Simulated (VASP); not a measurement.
# Al3Cu (Pm-3m) in VASP: a series of runs

The runs below take Al3Cu through single point, with PBEsol.

Program: VASP 6.6.1. These are calculated values, not measurements. Logs are shortened: lines on timing, memory, paths and dates and some standing lists are left out, and cuts for length are marked.

### Step 1. The cell of the first run

The structure is cubic, space group Pm-3m (No. 221). The conventional cell has a = 3.884 Å, b = 3.884 Å, c = 3.884 Å, α = 90.00°, β = 90.00°, γ = 90.00°. Cu (site symmetry m-3m) has 12 Al at 2.75 Å within 3.6 Å. Al (site symmetry 4/mmm) has 4 Cu at 2.75 Å and 8 Al at 2.75 Å within 3.6 Å.

### Step 2. Single point, PBEsol

Input file INCAR:

```
SYSTEM = Al3Cu
PREC = Accurate
ENCUT = 600
EDIFF = 1E-6
ISMEAR = 0
SIGMA = 0.1
LREAL = .FALSE.
LASPH = .TRUE.
NELM = 120
ALGO = Normal
ISIF = 2
LWAVE = .FALSE.
LCHARG = .FALSE.
GGA = PS
NBANDS = 18
GGA_COMPAT = .FALSE.
```

Input file KPOINTS:

```
regular mesh
0
G
  5 5 5
  0 0 0
```

Input file POSCAR:

```
Al3Cu
1.0
    3.8835085563      0.0000000000      0.0000000000
    0.0000000000      3.8835085563      0.0000000000
    0.0000000000      0.0000000000      3.8835085563
Cu Al
1 3
Direct
    0.0000000000      0.0000000000      0.0000000000
    0.0000000000      0.5000000000      0.5000000000
    0.5000000000      0.0000000000      0.5000000000
    0.5000000000      0.5000000000      0.0000000000
```

Potentials or basis: VASP PAW PBE potentials, release 64 (Cu, Al).

Command:

```
$ cat potpaw_PBE.64/Cu/POTCAR potpaw_PBE.64/Al/POTCAR > POTCAR
$ mpirun -np 1 vasp_std > vasp.out
```

OUTCAR:

```text
SYSTEM = Al3Cu
   PREC = Accurate
   ENCUT = 600
   EDIFF = 1E-6
   ISMEAR = 0
   LREAL = .FALSE.
   LASPH = .TRUE.
   NELM = 120
   ISIF = 2
   GGA = PS

 ion  position               nearest neighbor table
   1  0.000  0.000  0.000-   2 2.75   3 2.75   4 2.75   2 2.75   3 2.75   2 2.75   4 2.75   2 2.75
                             3 2.75   4 2.75   3 2.75   4 2.75
   2  0.000  0.500  0.500-   1 2.75   3 2.75   4 2.75   1 2.75   4 2.75   1 2.75   3 2.75   1 2.75
                             3 2.75   4 2.75   4 2.75   3 2.75
   3  0.500  0.000  0.500-   1 2.75   2 2.75   4 2.75   1 2.75   4 2.75   2 2.75   4 2.75   4 2.75
                             1 2.75   2 2.75   1 2.75   2 2.75
   4  0.500  0.500  0.000-   1 2.75   2 2.75   3 2.75   2 2.75   3 2.75   1 2.75   3 2.75   3 2.75
                             1 2.75   2 2.75   2 2.75   1 2.75

  LATTYP: Found a simple cubic cell.
 ALAT       =     3.8835085563

  Lattice vectors:

 A1 = (   3.8835085563,   0.0000000000,   0.0000000000)
 A2 = (   0.0000000000,   3.8835085563,   0.0000000000)
 A3 = (   0.0000000000,   0.0000000000,   3.8835085563)

Analysis of symmetry for initial positions (statically):
=====================================================================
 Subroutine PRICEL returns:
 Original cell was already a primitive cell.

 Routine SETGRP: Setting up the symmetry group for a
 simple cubic supercell.

 Subroutine GETGRP returns: Found 48 space group operations
 (whereof 48 operations were pure point group operations)
 out of a pool of 48 trial point group operations.

The static configuration has the point symmetry O_h .

Analysis of symmetry for dynamics (positions and initial velocities):
=====================================================================
 Subroutine PRICEL returns:
 Original cell was already a primitive cell.

 Routine SETGRP: Setting up the symmetry group for a
 simple cubic supercell.

 Subroutine GETGRP returns: Found 48 space group operations
 (whereof 48 operations were pure point group operations)
 out of a pool of 48 trial point group operations.

The dynamic configuration has the point symmetry O_h .

 Subroutine INISYM returns: Found 48 space group operations
 (whereof 48 operations are pure point group operations),
 and found     1 'primitive' translations

[... 75 lines left out ...]
   ISTART =      0    job   : 0-new  1-cont  2-samecut
   ICHARG =      2    charge: 1-file 2-atom 10-const
   ISPIN  =      1    spin polarized calculation?
   LNONCOLLINEAR =      F non collinear calculations
   LSORBIT =      F    spin-orbit coupling
   LASPH  =      T    aspherical Exc in radial PAW
   ENCUT  =  600.0 eV  44.10 Ry    6.64 a.u.   7.76  7.76  7.76*2*pi/ulx,y,z
   NELM   =    120;   NELMIN=  2; NELMDL= -5     # of ELM steps
   EDIFF  = 0.1E-05   stopping-criterion for ELM
   LREAL  =      F    real-space projection
[... 7 lines left out ...]
   TEBEG  =    0.0;   TEEND  =   0.0 temperature during run
   PSTRESS=    0.0 pullay stress
   NELECT =      20.0000    total number of electrons
   NUPDOWN=      -1.0000    fix difference up-down
   EMIN   =  10.00;   EMAX   =-10.00  energy-range for DOS
   EFERMI =   0.00;   METHOD = LEGACY
   ISMEAR =     0;   SIGMA  =   0.10  broadening in eV -4-tet -1-fermi 0-gaus
   EFERMI_NEDOS =   21; number of points for ismear=-14 and -15
   IALGO  =     38    algorithm
   IMIX   =      4    mixing-type and parameters
     AMIX     =   0.40;   BMIX     =  1.00
     AMIX_MAG =   1.60;   BMIX_MAG =  1.00
  volume/ion in A,a.u.               =      14.64        98.81
  Fermi-wavevector in a.u.,A,eV,Ry     =   1.144267  2.162350 17.814735  1.309346
  Thomas-Fermi vector in A             =   2.280959
   LORBIT       =      0    0 simple, 1 ext, 2 COOP (PROOUT), +10 PAW based schemes
   GGA     = PS    functional components
   LHFCALC =     F    Hartree Fock is set to
   AEXX    =    0.0000 exact exchange contribution
   IVDW    =     0    specifies the selected vdW correction
   LEPSILON=     F    determine dielectric tensor
   LRPA    =     F    only Hartree local field effects (RPA)
 non-spin polarized calculation
 Gauss-broadening in eV      SIGMA  =   0.10
  energy-cutoff  :      600.00
  volume of cell :       58.57
 maximum number of plane-waves:      1961
 NGX is ok and might be reduce to    32

 number of electron      19.9999993 magnetization

 Free energy of the ion-electron system (eV)
  ---------------------------------------------------
  ext. energy  EPLUGINS =         0.00000000
  ---------------------------------------------------
  free energy    TOTEN  =       -16.66858141 eV

  energy without entropy =      -16.66009515  energy(sigma->0) =      -16.66433828

 E-fermi :   8.3836     XC(G=0): -10.9600

 val. band max:        8.3440648978   @ k =   0.4000   0.4000   0.4000
 cond. band min:       8.4841286532   @ k =   0.2000   0.0000   0.0000
 fundamental gap:      0.1400637554
 Fermi energy:         8.3835949040

 k-point     1 :       0.0000    0.0000    0.0000
  band No.  band energies     occupation
      1      -2.8385      2.00000
      2       4.0946      2.00000
      3       4.0946      2.00000
      4       4.8274      2.00000
      5       4.8274      2.00000
      6       4.8274      2.00000
[... 187 lines left out ...]
      5       4.4252      2.00000
      6       4.4252      2.00000
[... 10 lines left out ...]
     17      19.0311      0.00000
     18      20.1458      0.00000

------------------------ aborting loop because EDIFF is reached ----------------------------------------

  FORCE on cell =-STRESS in cart. coord.  units (eV):
  Direction    XX          YY          ZZ          XY          YZ          ZX
  --------------------------------------------------------------------------------------
  -------------------------------------------------------------------------------------
  Total        0.1837541      0.1837541      0.1837541      0.0000000     -0.0000000      0.0000000
  in kB        5.0266054      5.0266054      5.0266054      0.0000000     -0.0000000      0.0000000
  external PRESSURE =       5.0266054 kB  Pullay stress =       0.0000000 kB

 VOLUME and BASIS-vectors are now :
 -----------------------------------------------------------------------------
  energy-cutoff  :      600.00
  volume of cell :       58.57
      direct lattice vectors                 reciprocal lattice vectors
     3.883508556  0.000000000  0.000000000     0.257499111  0.000000000  0.000000000
     0.000000000  3.883508556  0.000000000     0.000000000  0.257499111  0.000000000
     0.000000000  0.000000000  3.883508556     0.000000000  0.000000000  0.257499111

 POSITION                                       TOTAL-FORCE (eV/Angst)
 -----------------------------------------------------------------------------------
      0.00000      0.00000      0.00000         0.000000      0.000000      0.000000
      0.00000      1.94175      1.94175         0.000000      0.000000      0.000000
      1.94175      0.00000      1.94175         0.000000      0.000000      0.000000
      1.94175      1.94175      0.00000         0.000000      0.000000      0.000000
 -----------------------------------------------------------------------------------
    total drift:                               -0.000000      0.000000      0.000000

  FREE ENERGIE OF THE ION-ELECTRON SYSTEM (eV)
  ---------------------------------------------------
  free  energy   TOTEN  =       -16.6685814076 eV

  energy  without entropy=      -16.6600951478  energy(sigma->0) =      -16.66433828
```

stdout:

```text
POSCAR found type information on POSCAR CuAl
 POSCAR found :  2 types and       4 ions
 scaLAPACK will be used
 -----------------------------------------------------------------------------
|                                                                             |
|                                                                             |
|     You enforced a specific xc type in the INCAR file but a different       |
|     I HOPE YOU KNOW WHAT YOU ARE DOING!                                     |
|                                                                             |
 -----------------------------------------------------------------------------

 LDA part: xc-table for (Slater+PW92), standard interpolation
 POSCAR, INCAR and KPOINTS ok, starting setup
 FFT: planning ... GRIDC
 FFT: planning ... GRID_SOFT
 FFT: planning ... GRID
 WAVECAR not read
 entering main loop
```

Run time: 15 s. Hardware: 1 thread of Intel Xeon 8481C, shared host; peak memory 0.17 GiB.

What came out:

- Free energy: -16.6686 eV
- Pressure: 0.5 GPa
- Band gap on the k mesh: zero (bands 10 and 11 overlap by 3.03 eV)

Caveat: the PAW data sets were made with another functional, which shifts forces and pressure a little.

### Step 3. Single point, PBEsol

Input file INCAR:

```
ALGO     = Normal         # electronic algorithm
EDIFF    = 1E-6           # SCF threshold, eV
ENCUT    = 600            # plane-wave cutoff, eV
GGA      = PS             # functional
GGA_COMPAT= False        
ISIF     = 2              # what is computed and relaxed
ISMEAR   = 0              # smearing method
LASPH    = True           # aspherical terms in the spheres
LCHARG   = True           # write CHGCAR
LELF     = True           # ELF
LREAL    = False          # projectors in reciprocal space
LVHAR    = True         
LWAVE    = False          # write WAVECAR
NBANDS   = 18             # bands
NELM     = 120            # most SCF steps
PREC     = Accurate       # precision mode
SIGMA    = 0.1            # smearing width, eV
```

Input file KPOINTS:

```
k-points
0
Gamma
  5 5 5
```

POSCAR is that of step 2.

Potentials or basis: VASP PAW PBE potentials, release 64 (Cu, Al).

Command:

```
$ cat potpaw_PBE.64/Cu/POTCAR potpaw_PBE.64/Al/POTCAR > POTCAR
$ mpirun -np 1 vasp_std > vasp.out
```

Wall time 16 s (1 thread of Intel Xeon (Emerald Rapids), shared host); peak memory 0.17 GiB.

Results (log left out):

| Property | Result |
| --- | --- |
| Free energy | -16.6686 eV |
| Pressure | 0.5 GPa |
| Band gap on the k mesh | zero (bands 10 and 11 overlap by 3.03 eV) |

Levels at points of the mesh, in eV from the Fermi level:
```
           k point  band 5  band 6  band 7  band 8  band 9  band 10  band 11  band 12  band 13  band 14
(0.00, 0.00, 0.00)   -3.56   -3.56   -2.33   -2.33   -2.33    -0.51     0.63     0.63     6.64     6.64
```

Caveat: the PAW data sets were made with another functional, which shifts forces and pressure a little.

The gap in the log of VASP goes by the Fermi energy; the results here count the filled bands.